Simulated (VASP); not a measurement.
# CoSi (rocksalt type) (Fm-3m) in VASP: notebook

The runs below take CoSi (rocksalt type) through single point, with PBE.

Everything below comes from runs of VASP 6.6.1. Logs are shortened: lines on timing, memory, paths and dates and some standing lists are left out, and cuts for length are marked.

**1. The cell of the first run**

Symmetry: Fm-3m, No. 225, cubic system. Conventional cell: a = 4.551 Å, b = 4.551 Å, c = 4.551 Å, α = 90.00°, β = 90.00°, γ = 90.00°. Co (site symmetry m-3m) has 6 Si at 2.28 Å within 3.0 Å. Si (site symmetry m-3m) has 6 Co at 2.28 Å within 3.0 Å.

**2. Single point, PBE (11.78 Å³/atom)**

File INCAR:

```
  PREC = Accurate
  ENCUT = 520
  EDIFF = 1E-7
  ISMEAR = -1
  SIGMA = 0.05
  LREAL = F
  LASPH = T
  NELM = 100
  ALGO = Normal
  ISIF = 2
  LWAVE = F
  LCHARG = F
  GGA = PE
  NBANDS = 14
```

File KPOINTS:

```
Automatic mesh
0
Gamma
  15 15 15
```

File POSCAR:

```
CoSi
1.0
    0.0000000000      2.2756058916      2.2756058916
    2.2756058916      0.0000000000      2.2756058916
    2.2756058916      2.2756058916      0.0000000000
Co Si
1 1
Direct
    0.0000000000      0.0000000000      0.0000000000
    0.5000000000      0.5000000000      0.5000000000
```

Potentials or basis: VASP PAW PBE potentials, release 64 (Co, Si).

The run is started by

```console
$ cat potpaw_PBE.64/Co/POTCAR potpaw_PBE.64/Si/POTCAR > POTCAR
$ mpirun -np 1 vasp_std > vasp.out
```

OUTCAR:

```text
PREC = Accurate
   ENCUT = 520
   EDIFF = 1E-7
   ISMEAR = -1
   LREAL = F
   LASPH = T
   NELM = 100
   ISIF = 2
   GGA = PE

 ion  position               nearest neighbor table
   1  0.000  0.000  0.000-   2 2.28   2 2.28   2 2.28   2 2.28   2 2.28   2 2.28
   2  0.500  0.500  0.500-   1 2.28   1 2.28   1 2.28   1 2.28   1 2.28   1 2.28

  LATTYP: Found a face centered cubic cell.
 ALAT       =     4.5512117832

  Lattice vectors:

 A1 = (   0.0000000000,   2.2756058916,   2.2756058916)
 A2 = (   2.2756058916,   0.0000000000,   2.2756058916)
 A3 = (   2.2756058916,   2.2756058916,   0.0000000000)

Analysis of symmetry for initial positions (statically):
=====================================================================
 Subroutine PRICEL returns:
 Original cell was already a primitive cell.

 Routine SETGRP: Setting up the symmetry group for a
 face centered cubic supercell.

 Subroutine GETGRP returns: Found 48 space group operations
 (whereof 48 operations were pure point group operations)
 out of a pool of 48 trial point group operations.

The static configuration has the point symmetry O_h .

Analysis of symmetry for dynamics (positions and initial velocities):
=====================================================================
 Subroutine PRICEL returns:
 Original cell was already a primitive cell.

 Routine SETGRP: Setting up the symmetry group for a
 face centered cubic supercell.

 Subroutine GETGRP returns: Found 48 space group operations
 (whereof 48 operations were pure point group operations)
 out of a pool of 48 trial point group operations.

The dynamic configuration has the point symmetry O_h .

 Subroutine INISYM returns: Found 48 space group operations
 (whereof 48 operations are pure point group operations),
 and found     1 'primitive' translations

----------------------------------------------------------------------------------------

                                     Primitive cell

  volume of cell :      23.5679

  direct lattice vectors                    reciprocal lattice vectors
     0.000000000  2.275605892  2.275605892    -0.219721702  0.219721702  0.219721702
     2.275605892  0.000000000  2.275605892     0.219721702 -0.219721702  0.219721702
     2.275605892  2.275605892  0.000000000     0.219721702  0.219721702 -0.219721702

  length of vectors
     3.218192715  3.218192715  3.218192715     0.380569152  0.380569152  0.380569152

  position of ions in fractional coordinates (direct lattice)
     0.000000000  0.000000000  0.000000000
     0.500000000  0.500000000  0.500000000

  ion indices of the primitive-cell ions
   primitive index   ion index
                 1           1
                 2           2

----------------------------------------------------------------------------------------

 KPOINTS: Automatic mesh

Automatic generation of k-mesh.
 Grid dimensions read from file:
 generate k-points for:   15   15   15

 Generating k-lattice:

  Cartesian coordinates                     Fractional coordinates (reciprocal lattice)
    -0.014648113  0.014648113  0.014648113     0.066666667  0.000000000  0.000000000
     0.014648113 -0.014648113  0.014648113     0.000000000  0.066666667  0.000000000
     0.014648113  0.014648113 -0.014648113     0.000000000  0.000000000  0.066666667

  Length of vectors
     0.025371277  0.025371277  0.025371277

  Shift w.r.t. Gamma in fractional coordinates (k-lattice)
     0.000000000  0.000000000  0.000000000

 Subroutine IBZKPT returns following result:
 ===========================================

 Found    120 irreducible k-points:

 Following reciprocal coordinates:
            Coordinates               Weight
  0.000000  0.000000  0.000000      1.000000
  0.066667  0.000000  0.000000      8.000000
  0.133333  0.000000  0.000000      8.000000
  0.200000  0.000000  0.000000      8.000000
  0.266667  0.000000  0.000000      8.000000
  0.333333  0.000000  0.000000      8.000000
[... 16 lines left out ...]
  0.133333  0.133333  0.000000      6.000000
  0.200000  0.133333  0.000000     24.000000
 [... further k-points ...]
   k-points           NKPTS =    120   k-points in BZ     NKDIM =    120   number of bands    NBANDS=     14
   number of dos      NEDOS =    301   number of ions     NIONS =      2
   total plane-waves  NPLWV =  13824
   dimension x,y,z NGX =    24 NGY =   24 NGZ =   24
   dimension x,y,z NGXF=    48 NGYF=   48 NGZF=   48
   ions per type =               1   1
   NGX,Y,Z   is equivalent  to a cutoff of  12.40, 12.40, 12.40 a.u.
   NGXF,Y,Z  is equivalent  to a cutoff of  24.80, 24.80, 24.80 a.u.
 SYSTEM =  unknown system
   PREC   = accura    normal or accurate (medium, high low for compatibility)
   ISTART =      0    job   : 0-new  1-cont  2-samecut
   ICHARG =      2    charge: 1-file 2-atom 10-const
   ISPIN  =      1    spin polarized calculation?
   LNONCOLLINEAR =      F non collinear calculations
   LSORBIT =      F    spin-orbit coupling
   LASPH  =      T    aspherical Exc in radial PAW
   ENCUT  =  520.0 eV  38.22 Ry    6.18 a.u.   5.98  5.98  5.98*2*pi/ulx,y,z
   NELM   =    100;   NELMIN=  2; NELMDL= -5     # of ELM steps
   EDIFF  = 0.1E-06   stopping-criterion for ELM
   LREAL  =      F    real-space projection
   EDIFFG = 0.1E-05   stopping-criterion for IOM
   NSW    =      0    number of steps for IOM
   IBRION =     -1    ionic relax: 0-MD 1-quasi-New 2-CG
   NFREE  =      0    steps in history (QN), initial steepest desc. (CG)
   ISIF   =      2    stress and relaxation
   ISYM   =      2    0-nonsym 1-usesym 2-fastsym
   POTIM  = 0.5000    time-step for ionic-motion
   TEBEG  =    0.0;   TEEND  =   0.0 temperature during run
   PSTRESS=    0.0 pullay stress
   NELECT =      13.0000    total number of electrons
   NUPDOWN=      -1.0000    fix difference up-down
   EMIN   =  10.00;   EMAX   =-10.00  energy-range for DOS
   EFERMI =   0.00;   METHOD = LEGACY
   ISMEAR =    -1;   SIGMA  =   0.05  broadening in eV -4-tet -1-fermi 0-gaus
   EFERMI_NEDOS =   21; number of points for ismear=-14 and -15
   IALGO  =     38    algorithm
   IMIX   =      4    mixing-type and parameters
     AMIX     =   0.40;   BMIX     =  1.00
     AMIX_MAG =   1.60;   BMIX_MAG =  1.00
  volume/ion in A,a.u.               =      11.78        79.52
  Fermi-wavevector in a.u.,A,eV,Ry     =   1.342607  2.537159 24.525774  1.802593
  Thomas-Fermi vector in A             =   2.470747
   LORBIT       =      0    0 simple, 1 ext, 2 COOP (PROOUT), +10 PAW based schemes
   GGA     = PE    functional components
   LHFCALC =     F    Hartree Fock is set to
   AEXX    =    0.0000 exact exchange contribution
   IVDW    =     0    specifies the selected vdW correction
   LEPSILON=     F    determine dielectric tensor
   LRPA    =     F    only Hartree local field effects (RPA)
 non-spin polarized calculation
  energy-cutoff  :      520.00
  volume of cell :       23.57
 maximum number of plane-waves:       650
   NGX = 11   NGY = 11   NGZ = 11

 number of electron      13.0000006 magnetization

 Free energy of the ion-electron system (eV)
  ---------------------------------------------------
  ext. energy  EPLUGINS =         0.00000000
  ---------------------------------------------------
  free energy    TOTEN  =       -12.21729002 eV

  energy without entropy =      -12.20643507  energy(sigma->0) =      -12.21186254

 E-fermi :  10.8664     XC(G=0): -12.3873

 val. band max:       10.8544218358   @ k =  -0.3333   0.2000   0.0000
 cond. band min:      10.8752939756   @ k =  -0.3333   0.2667   0.0000
 fundamental gap:      0.0208721399
 Fermi energy:        10.8664298349

 k-point     1 :       0.0000    0.0000    0.0000
  band No.  band energies     occupation
      1      -1.8942      2.00000
      2       8.7014      2.00000
      3       8.7014      2.00000
      4       8.7014      2.00000
      5       8.8220      2.00000
      6       8.8220      2.00000
      7      15.6016      0.00000
      8      15.6016      0.00000
      9      15.6016      0.00000
     10      21.9346      0.00000
     11      21.9346      0.00000
     12      21.9346      0.00000
     13      22.9519      0.00000
     14      26.0847      0.00000

 k-point     2 :       0.0667    0.0000    0.0000
  band No.  band energies     occupation
      1      -1.7982      2.00000
      2       8.6271      2.00000
      3       8.7021      2.00000
      4       8.7021      2.00000
      5       8.8005      2.00000
      6       8.8005      2.00000
      7      15.1739      0.00000
      8      15.6728      0.00000
      9      15.6728      0.00000
     10      21.2591      0.00000
     11      21.9926      0.00000
     12      21.9926      0.00000
     13      23.9216      0.00000
     14      25.6681      0.00000

 k-point     3 :       0.1333    0.0000    0.0000
  band No.  band energies     occupation
      1      -1.5118      2.00000
      2       8.3915      2.00000
      3       8.5630      2.00000
      4       8.5630      2.00000
      5       8.8917      2.00000
      6       8.8917      2.00000
      7      14.1425      0.00000
      8      15.8663      0.00000
      9      15.8663      0.00000
     10      20.4958      0.00000
     11      22.0496      0.00000
     12      22.0496      0.00000
     13      24.5120      0.00000
     14      24.5120      0.00000
[... 324 lines left out ...]
 k-point    23 :       0.1333    0.1333    0.0000
  band No.  band energies     occupation
      1      -1.3875      2.00000
      2       8.3067      2.00000
      3       8.4704      2.00000
      4       8.7562      2.00000
      5       8.7562      2.00000
      6       8.9037      2.00000
      7      14.8919      0.00000
      8      14.8919      0.00000
      9      15.5396      0.00000
     10      20.0428      0.00000
     11      21.7301      0.00000
     12      22.6006      0.00000
     13      22.6006      0.00000
     14      26.0853      0.00000

 k-point    24 :       0.2000    0.1333    0.0000
  band No.  band energies     occupation
      1      -1.0450      2.00000
      2       8.0245      2.00000
      3       8.2735      2.00000
      4       8.6689      2.00000
      5       8.8529      2.00000
      6       9.0452      2.00000
      7      13.9630      0.00000
      8      14.6455      0.00000
      9      15.9648      0.00000
     10      19.7659      0.00000
     11      20.3616      0.00000
     12      22.7913      0.00000
     13      22.8798      0.00000
     14      26.6505      0.00000

 [... further k-points ...]

------------------------ aborting loop because EDIFF is reached ----------------------------------------

  FORCE on cell =-STRESS in cart. coord.  units (eV):
  Direction    XX          YY          ZZ          XY          YZ          ZX
  --------------------------------------------------------------------------------------
  -------------------------------------------------------------------------------------
  Total        2.0199628      2.0199628      2.0199628      0.0000000     -0.0000000     -0.0000000
  in kB      137.3196907    137.3196907    137.3196907      0.0000000     -0.0000000     -0.0000000
  external PRESSURE =     137.3196907 kB  Pullay stress =       0.0000000 kB

 VOLUME and BASIS-vectors are now :
 -----------------------------------------------------------------------------
  energy-cutoff  :      520.00
  volume of cell :       23.57
      direct lattice vectors                 reciprocal lattice vectors
     0.000000000  2.275605892  2.275605892    -0.219721702  0.219721702  0.219721702
     2.275605892  0.000000000  2.275605892     0.219721702 -0.219721702  0.219721702
     2.275605892  2.275605892  0.000000000     0.219721702  0.219721702 -0.219721702

 POSITION                                       TOTAL-FORCE (eV/Angst)
 -----------------------------------------------------------------------------------
      0.00000      0.00000      0.00000         0.000000     -0.000000     -0.000000
      2.27561      2.27561      2.27561        -0.000000      0.000000      0.000000
 -----------------------------------------------------------------------------------
    total drift:                                0.000000     -0.000000     -0.000000

  FREE ENERGIE OF THE ION-ELECTRON SYSTEM (eV)
  ---------------------------------------------------
  free  energy   TOTEN  =       -12.2172900155 eV

  energy  without entropy=      -12.2064350675  energy(sigma->0) =      -12.21186254
```

Wall time 46 s (1 thread of Intel Xeon 8259CL, shared host); peak memory 0.17 GiB.

Results:

```
Free energy            : -12.2173 eV
Pressure               : 13.7 GPa
Band gap on the k mesh : zero (an odd number of electrons rules out a gap without spin polarisation)
```

Caveat: the cell stands under pressure; the run has no spin polarisation.

**3. Single point, PBE**

File INCAR:

```
SYSTEM = CoSi
PREC = Accurate
ENCUT = 520
EDIFF = 1E-7
ISMEAR = -1
SIGMA = 0.05
LREAL = .FALSE.
LASPH = .TRUE.
NELM = 80
ALGO = Normal
ISIF = 2
LWAVE = .FALSE.
LCHARG = .FALSE.
GGA = PE
NBANDS = 14
```

File KPOINTS:

```
Automatic mesh
0
G
  15 15 15
  0 0 0
```

File POSCAR:

```
CoSi
1.0
    0.0000000000      2.2746774544      2.2746774544
    2.2746774544      0.0000000000      2.2746774544
    2.2746774544      2.2746774544      0.0000000000
Co Si
1 1
Direct
    0.0000000000      0.0000000000      0.0000000000
    0.5000000000      0.5000000000      0.5000000000
```

Potentials or basis: VASP PAW PBE potentials, release 64 (Co, Si).

The run is started by

```console
$ cat potpaw_PBE.64/Co/POTCAR potpaw_PBE.64/Si/POTCAR > POTCAR
$ mpirun -np 1 vasp_std > vasp.out
```

Run time: 50 s. Hardware: 1 thread of Intel Xeon 8259CL, shared host; peak memory 0.17 GiB.

It converged, with:

| Property | Result |
| --- | --- |
| Free energy | -12.2148 eV |
| Pressure | 14.0 GPa |
| Band gap on the k mesh | zero (an odd number of electrons rules out a gap without spin polarisation) |

Levels at points of the mesh, in eV from the Fermi level:
| k point | band 3 | band 4 | band 5 | band 6 | band 7 | band 8 | band 9 | band 10 |
| --- | --- | --- | --- | --- | --- | --- | --- | --- |
| (0.00, 0.00, 0.00) | -2.17 | -2.17 | -2.05 | -2.05 | 4.74 | 4.74 | 4.74 | 11.07 |

Caveat: the cell stands under pressure; the run has no spin polarisation. Spin polarisation is off, so any magnetic state and its effect on volume and gap are missing.

**4. Single point, PBE**

File INCAR:

```
PREC = Accurate ; ENCUT = 520
EDIFF = 1E-6 ; ISMEAR = -1
SIGMA = 0.05 ; LREAL = F
LASPH = T ; NELM = 80
ALGO = Normal ; ISIF = 2
LWAVE = F ; LCHARG = F
GGA = PE ; NBANDS = 14
```

File KPOINTS:

```
regular mesh
0
Gamma
  15 15 15
```

POSCAR is that of step 3.

The run is started by

```console
$ cat potpaw_PBE.64/Co/POTCAR potpaw_PBE.64/Si/POTCAR > POTCAR
$ mpirun -np 1 vasp_std > vasp.out
```

Wall time 43 s (1 thread of Intel Xeon 8259CL, shared host); peak memory 0.17 GiB.

It converged, with:

```yaml
Free_energy: -12.2148 eV
Pressure: 14.0 GPa
Band_gap_on_the_k_mesh: zero (an odd number of electrons rules out a gap without spin polarisation)
```

Levels at points of the mesh, in eV from the Fermi level:
```
           k point  band 2  band 3  band 4  band 5  band 6  band 7  band 8  band 9  band 10  band 11
(0.00, 0.00, 0.00)   -2.17   -2.17   -2.17   -2.05   -2.05    4.74    4.74    4.74    11.07    11.07
```

Caveat: the cell stands under pressure; the run has no spin polarisation.

**5. Single point, PBE**

This run uses another cell than the first one, of 12.67 Å³/atom.

File INCAR:

```
SYSTEM = CoSi
PREC = Accurate
ENCUT = 520
EDIFF = 1E-6
ISMEAR = -1
SIGMA = 0.05
LREAL = .False.
LASPH = .True.
NELM = 80
ALGO = Normal
ISIF = 2
LWAVE = .False.
LCHARG = .True.
GGA = PE
LELF = .True.
LVHAR = .True.
NBANDS = 14
```

File KPOINTS:

```
Automatic mesh
0
Gamma
  15 15 15
  0 0 0
```

File POSCAR:

```
CoSi
1.0
    0.0000000000      2.3313245300      2.3313245300
    2.3313245300      0.0000000000      2.3313245300
    2.3313245300      2.3313245300      0.0000000000
Co Si
1 1
Direct
    0.0000000000      0.0000000000      0.0000000000
    0.5000000000      0.5000000000      0.5000000000
```

The run is started by

```console
$ cat potpaw_PBE.64/Co/POTCAR potpaw_PBE.64/Si/POTCAR > POTCAR
$ mpirun -np 1 vasp_std > vasp.out
```

Run time: 96 s. Hardware: 1 thread of Intel Xeon 8259CL, shared host; peak memory 0.19 GiB.

The run converged. Its results:

- Free energy: -12.2885 eV
- Pressure: 0.0 GPa
- Band gap on the k mesh: zero (an odd number of electrons rules out a gap without spin polarisation)

Levels at points of the mesh, in eV from the Fermi level:
| k point | band 3 | band 4 | band 5 | band 6 | band 7 | band 8 | band 9 | band 10 |
| --- | --- | --- | --- | --- | --- | --- | --- | --- |
| (0.00, 0.00, 0.00) | -1.90 | -1.90 | -1.81 | -1.81 | 4.39 | 4.39 | 4.39 | 10.74 |

Caveat: the run has no spin polarisation. Spin polarisation is off, so any magnetic state and its effect on volume and gap are missing.

**6. Overview**

```csv
cell,gap on the mesh (eV),pressure (GPa)
"a = 3.218 Å, angles 60.0°, 2 atoms",none,13.7
"a = 3.217 Å, angles 60.0°, 2 atoms",none,14.0
"a = 3.297 Å, angles 60.0°, 2 atoms",none,0.0
```

Alike in all rows: task single point; level PBE; potentials or basis VASP PAW PBE potentials, release 64 (Co, Si); no spin polarisation; k mesh 15 × 15 × 15; cutoff (eV) 520; smearing fermi-dirac 0.05 eV.

Caveats: the run has no spin polarisation; the cell stands under pressure (at least some runs).

Total energies depend on the potentials used, so only differences within one code and one set of settings carry meaning.
